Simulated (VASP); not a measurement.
# GaH (Fm-3m) in VASP: relaxation of cell and atoms with PBE

Aim: the relaxation of cell and atoms of GaH with PBE.

Everything below comes from runs of VASP 6.6.1. Logs are shortened: lines on timing, memory, paths and dates and some standing lists are left out, and cuts for length are marked.

## Step 1: The cell of the first run

It takes space group Fm-3m (No. 225, cubic). The conventional cell has a = 3.520 Å, b = 3.520 Å, c = 3.520 Å, α = 90.00°, β = 90.00°, γ = 90.00°. Ga (site symmetry m-3m) has 6 H at 1.76 Å within 2.3 Å. Within 2.3 Å of H (site symmetry m-3m) lie 6 Ga at 1.76 Å.

## Step 2: Relaxation of cell and atoms, PBE

The input, INCAR:

```
SYSTEM = GaH
ALGO = Normal
EDIFF = 1E-7
EDIFFG = -0.05
ENCUT = 1230
GGA = PE
GGA_COMPAT = .FALSE.
IBRION = 2
ISIF = 3
ISMEAR = 0
LASPH = .TRUE.
LCHARG = .FALSE.
LREAL = .FALSE.
LWAVE = .FALSE.
NELM = 120
NELMIN = 4
NSW = 80
PREC = Accurate
SIGMA = 0.1
```

The input, KPOINTS:

```
k-points
0
G
  10 10 10
  0 0 0
```

The input, POSCAR:

```
GaH
1.0
    0.0000000000      1.7598710647      1.7598710647
    1.7598710647      0.0000000000      1.7598710647
    1.7598710647      1.7598710647      0.0000000000
Ga H
1 1
Direct
    0.0000000000      0.0000000000      0.0000000000
    0.5000000000      0.5000000000      0.5000000000
```

Potentials or basis: VASP PAW PBE potentials, release 64 (Ga_d, H_h).

Run with:

```sh
cat potpaw_PBE.64/Ga_d/POTCAR potpaw_PBE.64/H_h/POTCAR > POTCAR
mpirun -np 1 vasp_std > vasp.out
```

OUTCAR:

```text
SYSTEM = GaH
   EDIFF = 1E-7
   EDIFFG = -0.05
   ENCUT = 1230
   GGA = PE
   IBRION = 2
   ISIF = 3
   ISMEAR = 0
   LASPH = .TRUE.
   LREAL = .FALSE.
   NELM = 120
   NELMIN = 4
   NSW = 80
   PREC = Accurate

 ion  position               nearest neighbor table
   1  0.000  0.000  0.000-   2 1.76   2 1.76   2 1.76   2 1.76   2 1.76   2 1.76
   2  0.500  0.500  0.500-   1 1.76   1 1.76   1 1.76   1 1.76   1 1.76   1 1.76

  LATTYP: Found a face centered cubic cell.
 ALAT       =     3.5197421294

  Lattice vectors:

 A1 = (   0.0000000000,   1.7598710647,   1.7598710647)
 A2 = (   1.7598710647,   0.0000000000,   1.7598710647)
 A3 = (   1.7598710647,   1.7598710647,   0.0000000000)

Analysis of symmetry for initial positions (statically):
=====================================================================
 Subroutine PRICEL returns:
 Original cell was already a primitive cell.

 Routine SETGRP: Setting up the symmetry group for a
 face centered cubic supercell.

 Subroutine GETGRP returns: Found 48 space group operations
 (whereof 48 operations were pure point group operations)
 out of a pool of 48 trial point group operations.

The static configuration has the point symmetry O_h .

Analysis of symmetry for dynamics (positions and initial velocities):
=====================================================================
 Subroutine PRICEL returns:
 Original cell was already a primitive cell.

 Routine SETGRP: Setting up the symmetry group for a
 face centered cubic supercell.

 Subroutine GETGRP returns: Found 48 space group operations
 (whereof 48 operations were pure point group operations)
 out of a pool of 48 trial point group operations.

The dynamic configuration has the point symmetry O_h .

 Subroutine INISYM returns: Found 48 space group operations
 (whereof 48 operations are pure point group operations),
 and found     1 'primitive' translations

----------------------------------------------------------------------------------------

                                     Primitive cell

  volume of cell :      10.9012

  direct lattice vectors                    reciprocal lattice vectors
     0.000000000  1.759871065  1.759871065    -0.284111723  0.284111723  0.284111723
     1.759871065  0.000000000  1.759871065     0.284111723 -0.284111723  0.284111723
     1.759871065  1.759871065  0.000000000     0.284111723  0.284111723 -0.284111723

  length of vectors
     2.488833528  2.488833528  2.488833528     0.492095939  0.492095939  0.492095939

  position of ions in fractional coordinates (direct lattice)
     0.000000000  0.000000000  0.000000000
     0.500000000  0.500000000  0.500000000

  ion indices of the primitive-cell ions
   primitive index   ion index
                 1           1
                 2           2

----------------------------------------------------------------------------------------

 KPOINTS: k-points

Automatic generation of k-mesh.
 Grid dimensions read from file:
 generate k-points for:   10   10   10

 Generating k-lattice:

  Cartesian coordinates                     Fractional coordinates (reciprocal lattice)
    -0.028411172  0.028411172  0.028411172     0.100000000  0.000000000  0.000000000
     0.028411172 -0.028411172  0.028411172     0.000000000  0.100000000  0.000000000
     0.028411172  0.028411172 -0.028411172     0.000000000  0.000000000  0.100000000

  Length of vectors
     0.049209594  0.049209594  0.049209594

  Shift w.r.t. Gamma in fractional coordinates (k-lattice)
     0.000000000  0.000000000  0.000000000

 Subroutine IBZKPT returns following result:
 ===========================================

 Found     47 irreducible k-points:

 Following reciprocal coordinates:
            Coordinates               Weight
  0.000000  0.000000  0.000000      1.000000
  0.100000  0.000000  0.000000      8.000000
  0.200000  0.000000  0.000000      8.000000
  0.300000  0.000000  0.000000      8.000000
  0.400000  0.000000  0.000000      8.000000
  0.500000  0.000000  0.000000      4.000000
[... 16 lines left out ...]
  0.300000  0.300000  0.000000      6.000000
  0.400000  0.300000  0.000000     24.000000
 [... further k-points ...]
   k-points           NKPTS =     47   k-points in BZ     NKDIM =     47   number of bands    NBANDS=     11
   number of dos      NEDOS =    301   number of ions     NIONS =      2
   total plane-waves  NPLWV =  21952
   dimension x,y,z NGX =    28 NGY =   28 NGZ =   28
   dimension x,y,z NGXF=    56 NGYF=   56 NGZF=   56
   ions per type =               1   1
   NGX,Y,Z   is equivalent  to a cutoff of  18.70, 18.70, 18.70 a.u.
   NGXF,Y,Z  is equivalent  to a cutoff of  37.41, 37.41, 37.41 a.u.
 SYSTEM =  GaH
   PREC   = accura    normal or accurate (medium, high low for compatibility)
   ISTART =      0    job   : 0-new  1-cont  2-samecut
   ICHARG =      2    charge: 1-file 2-atom 10-const
   ISPIN  =      1    spin polarized calculation?
   LNONCOLLINEAR =      F non collinear calculations
   LSORBIT =      F    spin-orbit coupling
   LASPH  =      T    aspherical Exc in radial PAW
   ENCUT  = 1230.0 eV  90.40 Ry    9.51 a.u.   7.12  7.12  7.12*2*pi/ulx,y,z
   NELM   =    120;   NELMIN=  4; NELMDL= -5     # of ELM steps
   EDIFF  = 0.1E-06   stopping-criterion for ELM
   LREAL  =      F    real-space projection
   EDIFFG = -.5E-01   stopping-criterion for IOM
   NSW    =     80    number of steps for IOM
   IBRION =      2    ionic relax: 0-MD 1-quasi-New 2-CG
   NFREE  =      1    steps in history (QN), initial steepest desc. (CG)
   ISIF   =      3    stress and relaxation
   ISYM   =      2    0-nonsym 1-usesym 2-fastsym
   POTIM  = 0.5000    time-step for ionic-motion
   TEBEG  =    0.0;   TEEND  =   0.0 temperature during run
   PSTRESS=    0.0 pullay stress
   NELECT =      14.0000    total number of electrons
   NUPDOWN=      -1.0000    fix difference up-down
   EMIN   =  10.00;   EMAX   =-10.00  energy-range for DOS
   EFERMI =   0.00;   METHOD = LEGACY
   ISMEAR =     0;   SIGMA  =   0.10  broadening in eV -4-tet -1-fermi 0-gaus
   EFERMI_NEDOS =   21; number of points for ismear=-14 and -15
   IALGO  =     38    algorithm
   IMIX   =      4    mixing-type and parameters
     AMIX     =   0.40;   BMIX     =  1.00
     AMIX_MAG =   1.60;   BMIX_MAG =  1.00
  volume/ion in A,a.u.               =       5.45        36.78
  Fermi-wavevector in a.u.,A,eV,Ry     =   1.779481  3.362731 43.083558  3.166552
  Thomas-Fermi vector in A             =   2.844465
   LORBIT       =      0    0 simple, 1 ext, 2 COOP (PROOUT), +10 PAW based schemes
   GGA     = PE    functional components
   LHFCALC =     F    Hartree Fock is set to
   AEXX    =    0.0000 exact exchange contribution
   IVDW    =     0    specifies the selected vdW correction
   LEPSILON=     F    determine dielectric tensor
   LRPA    =     F    only Hartree local field effects (RPA)
 conjugate gradient relaxation of ions
 non-spin polarized calculation
 Gauss-broadening in eV      SIGMA  =   0.10
  energy-cutoff  :     1230.00
  volume of cell :       10.90
 maximum number of plane-waves:      1090
   NGX = 15   NGY = 15   NGZ = 15

--------------------------------------- Ionic step        1  -------------------------------------------

 number of electron      14.0000001 magnetization

 Free energy of the ion-electron system (eV)
  ---------------------------------------------------
  ext. energy  EPLUGINS =         0.00000000
  ---------------------------------------------------
  free energy    TOTEN  =        -1.54712459 eV

  energy without entropy =       -1.54348087  energy(sigma->0) =       -1.54530273

 E-fermi :  14.4868     XC(G=0): -14.8521

 val. band max:       14.4349933960   @ k =   0.4000   0.3000   0.0000
 cond. band min:      14.5141333881   @ k =  -0.3000   0.3000   0.1000
 fundamental gap:      0.0791399921
 Fermi energy:        14.4867871152

 k-point     1 :       0.0000    0.0000    0.0000
  band No.  band energies     occupation
      1      -5.8784      2.00000
      2      -2.2907      2.00000
      3      -2.2907      2.00000
      4      -2.2907      2.00000
      5      -1.8580      2.00000
      6      -1.8580      2.00000
      7      25.8601      0.00000
      8      30.4915      0.00000
      9      30.4915      0.00000
     10      30.4915      0.00000
     11      31.7907      0.00000
[... 797 lines left out ...]
 POSITION                                       TOTAL-FORCE (eV/Angst)
 -----------------------------------------------------------------------------------
      2.28418      2.28418     -0.00000         0.000000     -0.000000     -0.000000
      2.28418      2.28418      2.28418         0.000000      0.000000      0.000000
 -----------------------------------------------------------------------------------
    total drift:                                0.000000      0.000000     -0.000000

  FREE ENERGIE OF THE ION-ELECTRON SYSTEM (eV)
  ---------------------------------------------------
  free  energy   TOTEN  =        -5.2994253264 eV

  energy  without entropy=       -5.2935317481  energy(sigma->0) =       -5.29647854

--------------------------------------- Ionic step        5  -------------------------------------------

 number of electron      14.0000004 magnetization

 Free energy of the ion-electron system (eV)
  ---------------------------------------------------
  ext. energy  EPLUGINS =         0.00000000
  ---------------------------------------------------
  free energy    TOTEN  =        -5.30107584 eV

  energy without entropy =       -5.29616687  energy(sigma->0) =       -5.29862135

 E-fermi :   4.7933     XC(G=0): -10.7158

 val. band max:        4.6961266250   @ k =  -0.3000   0.4000   0.2000
 cond. band min:       4.8128144523   @ k =  -0.3000   0.5000   0.2000
 fundamental gap:      0.1166878273
 Fermi energy:         4.7933288237

 k-point     1 :       0.0000    0.0000    0.0000
  band No.  band energies     occupation
      1     -10.1532      2.00000
      2     -10.1532      2.00000
      3     -10.1532      2.00000
      4     -10.0850      2.00000
      5     -10.0850      2.00000
      6      -6.7572      2.00000
      7       9.8522      0.00000
      8      13.8796      0.00000
      9      13.8796      0.00000
     10      13.8796      0.00000
     11      19.0646      0.00000
[... 344 lines left out ...]
 POSITION                                       TOTAL-FORCE (eV/Angst)
 -----------------------------------------------------------------------------------
      0.00000      0.00000      0.00000        -0.000000     -0.000000     -0.000000
      2.26413      2.26413      2.26413         0.000000      0.000000      0.000000
 -----------------------------------------------------------------------------------
    total drift:                               -0.000000     -0.000000     -0.000000

  FREE ENERGIE OF THE ION-ELECTRON SYSTEM (eV)
  ---------------------------------------------------
  free  energy   TOTEN  =        -5.3010758354 eV

  energy  without entropy=       -5.2961668734  energy(sigma->0) =       -5.29862135

 reached required accuracy - stopping structural energy minimisation
```

Wall time 33 s (1 thread of Intel Xeon 6975P-C (Granite Rapids), shared host); peak memory 0.18 GiB.

What came out:

* Free energy: -5.3011 eV
* Relaxed volume: 11.61 Å³/atom
* Relaxed cell: a = 3.202 Å, b = 3.202 Å, c = 3.202 Å, α = 60.00°, β = 60.00°, γ = 60.00°
* Space group after relaxing (to 0.1 Å): Fm-3m (No. 225)
* Energy gained by relaxing: 1877.0 meV/atom
* Ionic steps: 5
* Pressure after relaxing: 0.0 GPa
* Band gap on the k mesh: zero (bands 7 and 8 overlap by 7.17 eV)

The path:
```
step  energy change (eV)  largest force (eV/Å)  pressure (GPa)  volume (Å³)
   1              0.0000                0.0000          200.44        10.90
   2             -3.7327                0.0000           -2.61        25.59
   3             -3.7156                0.0000            5.78        20.88
   4             -3.7523                0.0000           -0.84        23.84
   5             -3.7540                0.0000            0.03        23.21
```

Final structure:
```yaml
crystal:
  lattice:
    - [0.00000, 2.26413, 2.26413]
    - [2.26413, 0.00000, 2.26413]
    - [2.26413, 2.26413, 0.00000]
  atoms:
    - { symbol: Ga, position: [0.00000, 0.00000, 0.00000] }
    - { symbol: H, position: [0.50000, 0.50000, 0.50000] }
```

Levels at points of the mesh, in eV from the Fermi level:
```
           k point  band 3  band 4  band 5  band 6  band 7  band 8  band 9  band 10  band 11
(0.00, 0.00, 0.00)  -14.95  -14.88  -14.88  -11.55    5.06    9.09    9.09     9.09    14.27
(0.50, 0.00, 0.00)  -14.95  -14.81  -14.81   -6.59   -5.50    5.94    7.65     7.65    11.25
(0.50, 0.50, 0.00)  -14.82  -14.79  -14.79   -5.17   -2.75    0.76    3.30     3.30     7.17
```

Caveat: the volume moved by over 15 % at a fixed basis, so the end points are rough.

The gap in the log of VASP goes by the Fermi energy; the results here count the filled bands.